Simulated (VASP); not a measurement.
# Ga2AsP (R3m) in VASP: a series of runs

The runs below take Ga2AsP through single point, with LDA.

Everything below comes from runs of VASP 6.6.1. Logs are shortened: lines on timing, memory, paths and dates and some standing lists are left out, and cuts for length are marked.

## 1. The cell of the first run

The structure is trigonal, space group R3m (No. 160). The conventional cell has a = 4.041 Å, b = 4.041 Å, c = 18.211 Å, α = 90.00°, β = 90.00°, γ = 120.00°. Within 3.1 Å of Ga (site symmetry 3m) lie 1 As at 2.32 Å and 3 P at 2.44 Å. Ga (site symmetry 3m) has 1 P at 2.23 Å and 3 As at 2.47 Å within 3.0 Å. Within 3.0 Å of P (site symmetry 3m) lie 4 Ga at 2.23 to 2.44 Å. Within 3.1 Å of As (site symmetry 3m) lie 4 Ga at 2.32 to 2.47 Å.

## 2. Single point, LDA

INCAR

```
PREC = Accurate ; ENCUT = 500
EDIFF = 1E-6 ; ISMEAR = 0
SIGMA = 0.05 ; LREAL = False
LASPH = True ; NELM = 120
ALGO = Normal ; ISIF = 2
LWAVE = False ; LCHARG = True
LELF = True ; LVHAR = True
NBANDS = 26 ; GGA_COMPAT = False
```

KPOINTS

```
Automatic mesh
0
Gamma
  6 6 6
```

POSCAR

```
Ga2AsP
1.0
    2.0204935375      1.1665324878      6.0702771033
   -2.0204935375      1.1665324878      6.0702771033
    0.0000000000     -2.3330649756      6.0702771033
Ga P As
2 1 1
Direct
    0.9975557000      0.9975557000      0.9975557000
    0.5024910400      0.5024910400      0.5024910400
    0.6250197800      0.6250197800      0.6250197800
    0.1249334700      0.1249334700      0.1249334700
```

Potentials or basis: VASP PAW LDA potentials, release 64 (Ga_d, P, As).

Command:

```bash
> cat potpaw_LDA.64/Ga_d/POTCAR potpaw_LDA.64/P/POTCAR potpaw_LDA.64/As/POTCAR > POTCAR
> mpirun -np 1 vasp_std > vasp.out
```

OUTCAR:

```text
PREC = Accurate
   ENCUT = 500
   EDIFF = 1E-6
   ISMEAR = 0
   LREAL = False
   LASPH = True
   NELM = 120
   ISIF = 2

 ion  position               nearest neighbor table
   1  0.998  0.998  0.998-   4 2.32   3 2.44   3 2.44   3 2.44
   2  0.502  0.502  0.502-   3 2.23   4 2.47   4 2.47   4 2.47
   3  0.625  0.625  0.625-   2 2.23   1 2.44   1 2.44   1 2.44
   4  0.125  0.125  0.125-   1 2.32   2 2.47   2 2.47   2 2.47

  LATTYP: Found a trigonal (rhomboedric) cell.
 ALAT       =     6.5031881636
 COS(alpha) =     0.8069400066

  Lattice vectors:

 A1 = (   2.0204935375,   1.1665324878,   6.0702771033)
 A2 = (  -2.0204935375,   1.1665324878,   6.0702771033)
 A3 = (   0.0000000000,  -2.3330649756,   6.0702771033)

Analysis of symmetry for initial positions (statically):
=====================================================================
 Subroutine PRICEL returns:
 Original cell was already a primitive cell.

 Routine SETGRP: Setting up the symmetry group for a
 trigonal (rhombohedral) supercell.

 Subroutine GETGRP returns: Found  6 space group operations
 (whereof  6 operations were pure point group operations)
 out of a pool of 12 trial point group operations.

The static configuration has the point symmetry C_3v.

Analysis of symmetry for dynamics (positions and initial velocities):
=====================================================================
 Subroutine PRICEL returns:
 Original cell was already a primitive cell.

 Routine SETGRP: Setting up the symmetry group for a
 trigonal (rhombohedral) supercell.

 Subroutine GETGRP returns: Found  6 space group operations
 (whereof  6 operations were pure point group operations)
 out of a pool of 12 trial point group operations.

The dynamic configuration has the point symmetry C_3v.

 Subroutine INISYM returns: Found  6 space group operations
 (whereof  6 operations are pure point group operations),
 and found     1 'primitive' translations

----------------------------------------------------------------------------------------

                                     Primitive cell

  volume of cell :      85.8448

  direct lattice vectors                    reciprocal lattice vectors
     2.020493538  1.166532488  6.070277103     0.247464291  0.142873575  0.054912375
    -2.020493538  1.166532488  6.070277103    -0.247464291  0.142873575  0.054912375
     0.000000000 -2.333064976  6.070277103     0.000000000 -0.285747150  0.054912375

  length of vectors
     6.503188164  6.503188164  6.503188164     0.290975605  0.290975605  0.290975605

  position of ions in fractional coordinates (direct lattice)
     0.997555700  0.997555700  0.997555700
     0.502491040  0.502491040  0.502491040
     0.625019780  0.625019780  0.625019780
     0.124933470  0.124933470  0.124933470

  ion indices of the primitive-cell ions
   primitive index   ion index
                 1           1
                 2           2
                 3           3
                 4           4

----------------------------------------------------------------------------------------

 KPOINTS: Automatic mesh

Automatic generation of k-mesh.
 Grid dimensions read from file:
 generate k-points for:    6    6    6

 Generating k-lattice:

  Cartesian coordinates                     Fractional coordinates (reciprocal lattice)
     0.041244048  0.023812262  0.009152063     0.166666667 -0.000000000  0.000000000
    -0.041244048  0.023812262  0.009152063    -0.000000000  0.166666667  0.000000000
     0.000000000 -0.047624525  0.009152063     0.000000000  0.000000000  0.166666667

  Length of vectors
     0.048495934  0.048495934  0.048495934

  Shift w.r.t. Gamma in fractional coordinates (k-lattice)
     0.000000000  0.000000000  0.000000000

 Subroutine IBZKPT returns following result:
 ===========================================

 Found     32 irreducible k-points:

 Following reciprocal coordinates:
            Coordinates               Weight
  0.000000  0.000000  0.000000      1.000000
  0.166667 -0.000000  0.000000      6.000000
  0.333333 -0.000000  0.000000      6.000000
  0.500000  0.000000  0.000000      3.000000
  0.166667  0.166667  0.000000      6.000000
  0.333333  0.166667  0.000000     12.000000
[... 16 lines left out ...]
  0.500000  0.500000  0.166667      6.000000
 -0.333333  0.500000  0.166667     12.000000
 [... further k-points ...]
   k-points           NKPTS =     32   k-points in BZ     NKDIM =     32   number of bands    NBANDS=     26
   number of dos      NEDOS =    301   number of ions     NIONS =      4
   total plane-waves  NPLWV = 110592
   dimension x,y,z NGX =    48 NGY =   48 NGZ =   48
   dimension x,y,z NGXF=    96 NGYF=   96 NGZF=   96
   ions per type =               2   1   1
   NGX,Y,Z   is equivalent  to a cutoff of  12.27, 12.27, 12.27 a.u.
   NGXF,Y,Z  is equivalent  to a cutoff of  24.54, 24.54, 24.54 a.u.
 SYSTEM =  unknown system
   PREC   = accura    normal or accurate (medium, high low for compatibility)
   ISTART =      0    job   : 0-new  1-cont  2-samecut
   ICHARG =      2    charge: 1-file 2-atom 10-const
   ISPIN  =      1    spin polarized calculation?
   LNONCOLLINEAR =      F non collinear calculations
   LSORBIT =      F    spin-orbit coupling
   LASPH  =      T    aspherical Exc in radial PAW
   ENCUT  =  500.0 eV  36.75 Ry    6.06 a.u.  11.86 11.86 11.86*2*pi/ulx,y,z
   NELM   =    120;   NELMIN=  2; NELMDL= -5     # of ELM steps
   EDIFF  = 0.1E-05   stopping-criterion for ELM
   LREAL  =      F    real-space projection
   EDIFFG = 0.1E-04   stopping-criterion for IOM
   NSW    =      0    number of steps for IOM
   IBRION =     -1    ionic relax: 0-MD 1-quasi-New 2-CG
   NFREE  =      0    steps in history (QN), initial steepest desc. (CG)
   ISIF   =      2    stress and relaxation
   ISYM   =      2    0-nonsym 1-usesym 2-fastsym
   POTIM  = 0.5000    time-step for ionic-motion
   TEBEG  =    0.0;   TEEND  =   0.0 temperature during run
   PSTRESS=    0.0 pullay stress
   NELECT =      36.0000    total number of electrons
   NUPDOWN=      -1.0000    fix difference up-down
   EMIN   =  10.00;   EMAX   =-10.00  energy-range for DOS
   EFERMI =   0.00;   METHOD = LEGACY
   ISMEAR =     0;   SIGMA  =   0.05  broadening in eV -4-tet -1-fermi 0-gaus
   EFERMI_NEDOS =   21; number of points for ismear=-14 and -15
   IALGO  =     38    algorithm
   IMIX   =      4    mixing-type and parameters
     AMIX     =   0.40;   BMIX     =  1.00
     AMIX_MAG =   1.60;   BMIX_MAG =  1.00
  volume/ion in A,a.u.               =      21.46       144.83
  Fermi-wavevector in a.u.,A,eV,Ry     =   1.225381  2.315633 20.429929  1.501557
  Thomas-Fermi vector in A             =   2.360421
   LORBIT       =      0    0 simple, 1 ext, 2 COOP (PROOUT), +10 PAW based schemes
   GGA     = CA    functional components
   LHFCALC =     F    Hartree Fock is set to
   AEXX    =    0.0000 exact exchange contribution
   IVDW    =     0    specifies the selected vdW correction
   LEPSILON=     F    determine dielectric tensor
   LRPA    =     F    only Hartree local field effects (RPA)
 non-spin polarized calculation
 Gauss-broadening in eV      SIGMA  =   0.05
  energy-cutoff  :      500.00
  volume of cell :       85.84
 maximum number of plane-waves:      2212
   NGX = 23   NGY = 23   NGZ = 23

 number of electron      35.9999996 magnetization

 Free energy of the ion-electron system (eV)
  ---------------------------------------------------
  ext. energy  EPLUGINS =         0.00000000
  ---------------------------------------------------
  free energy    TOTEN  =       -19.80487601 eV

  energy without entropy =      -19.80487601  energy(sigma->0) =      -19.80487601

 E-fermi :   4.3485     XC(G=0): -10.0211

 val. band max:        4.1370329330   @ k =   0.0000   0.0000   0.0000
 cond. band min:       4.6171401250   @ k =   0.0000   0.0000   0.0000
 fundamental gap:      0.4801071920
 Fermi energy:         4.3484590965

 k-point     1 :       0.0000    0.0000    0.0000
  band No.  band energies     occupation
      1     -10.8754      2.00000
      2     -10.7654      2.00000
      3     -10.7654      2.00000
      4     -10.7319      2.00000
      5     -10.7112      2.00000
      6     -10.7112      2.00000
[... 18 lines left out ...]
     25       8.9271      0.00000
     26      11.5229      0.00000

 k-point     2 :       0.1667   -0.0000    0.0000
  band No.  band energies     occupation
      1     -10.8711      2.00000
      2     -10.7844      2.00000
      3     -10.7590      2.00000
      4     -10.7207      2.00000
      5     -10.7127      2.00000
      6     -10.7084      2.00000
[... 18 lines left out ...]
     25       9.2968      0.00000
     26      12.3326      0.00000

 k-point     3 :       0.3333   -0.0000    0.0000
  band No.  band energies     occupation
      1     -10.8627      2.00000
      2     -10.8149      2.00000
      3     -10.7475      2.00000
      4     -10.7179      2.00000
      5     -10.7042      2.00000
      6     -10.7018      2.00000
[... 18 lines left out ...]
     25      11.0261      0.00000
     26      11.6304      0.00000

 k-point     4 :       0.5000    0.0000    0.0000
  band No.  band energies     occupation
      1     -10.8571      2.00000
      2     -10.8307      2.00000
      3     -10.7426      2.00000
      4     -10.7198      2.00000
      5     -10.6978      2.00000
      6     -10.6977      2.00000
[... 18 lines left out ...]
     25      10.9496      0.00000
     26      11.2406      0.00000
[... 496 lines left out ...]
      1     -10.8620      2.00000
      2     -10.8289      2.00000
      3     -10.7482      2.00000
      4     -10.7181      2.00000
      5     -10.7025      2.00000
      6     -10.6903      2.00000
[... 18 lines left out ...]
     25      11.4825      0.00000
     26      12.0640      0.00000

 k-point    23 :       0.5000    0.5000    0.1667
  band No.  band energies     occupation
      1     -10.8666      2.00000
      2     -10.8210      2.00000
      3     -10.7497      2.00000
      4     -10.7210      2.00000
      5     -10.7028      2.00000
      6     -10.6957      2.00000
[... 18 lines left out ...]
     25      11.6448      0.00000
     26      12.0880      0.00000

 k-point    24 :      -0.3333    0.5000    0.1667
  band No.  band energies     occupation
      1     -10.8625      2.00000
      2     -10.8345      2.00000
      3     -10.7476      2.00000
      4     -10.7191      2.00000
      5     -10.7032      2.00000
      6     -10.6863      2.00000
[... 18 lines left out ...]
     25      11.7135      0.00000
     26      12.7256      0.00000

 [... further k-points ...]
[... 5 lines left out ...]
  --------------------------------------------------------------------------------------
  -------------------------------------------------------------------------------------
  Total       -3.3525431     -3.3525431      4.5466955      0.0000000      0.0000000      0.0000000
  in kB      -62.5706816    -62.5706816     84.8579200      0.0000000      0.0000000      0.0000000
  external PRESSURE =     -13.4278144 kB  Pullay stress =       0.0000000 kB

 VOLUME and BASIS-vectors are now :
 -----------------------------------------------------------------------------
  energy-cutoff  :      500.00
  volume of cell :       85.84
      direct lattice vectors                 reciprocal lattice vectors
     2.020493538  1.166532488  6.070277103     0.247464291  0.142873575  0.054912375
    -2.020493538  1.166532488  6.070277103    -0.247464291  0.142873575  0.054912375
     0.000000000 -2.333064976  6.070277103     0.000000000 -0.285747150  0.054912375

 POSITION                                       TOTAL-FORCE (eV/Angst)
 -----------------------------------------------------------------------------------
      0.00000      0.00000     18.16632         0.000000     -0.000000     -0.841880
      0.00000      0.00000      9.15078         0.000000      0.000000     -0.966689
      0.00000      0.00000     11.38213         0.000000     -0.000000      0.917835
      0.00000      0.00000      2.27514         0.000000     -0.000000      0.890734
 -----------------------------------------------------------------------------------
    total drift:                               -0.000000      0.000000      0.000041

  FREE ENERGIE OF THE ION-ELECTRON SYSTEM (eV)
  ---------------------------------------------------
  free  energy   TOTEN  =       -19.8048760056 eV

  energy  without entropy=      -19.8048760056  energy(sigma->0) =      -19.80487601
```

It took 1.8 min on 1 thread of Intel Xeon 8481C, shared host; peak memory 0.28 GiB.

What came out:

| Property | Result |
| --- | --- |
| Free energy | -19.8049 eV |
| Pressure | -1.3 GPa |
| Largest force | 0.967 eV/Å |
| Band gap on the k mesh | 0.48 eV |

Forces on the atoms (eV/Å):
```
Ga   0.000  0.000 -0.842
Ga   0.000  0.000 -0.967
P    0.000  0.000  0.918
As   0.000  0.000  0.891
```

Caveat: the stress differs along the axes, from -6 to 8 GPa; semilocal functionals underestimate gaps, and a narrow one can read as zero.

[end of part 1 of 2]

The gap in the log of VASP goes by the Fermi energy; the results here count the filled bands.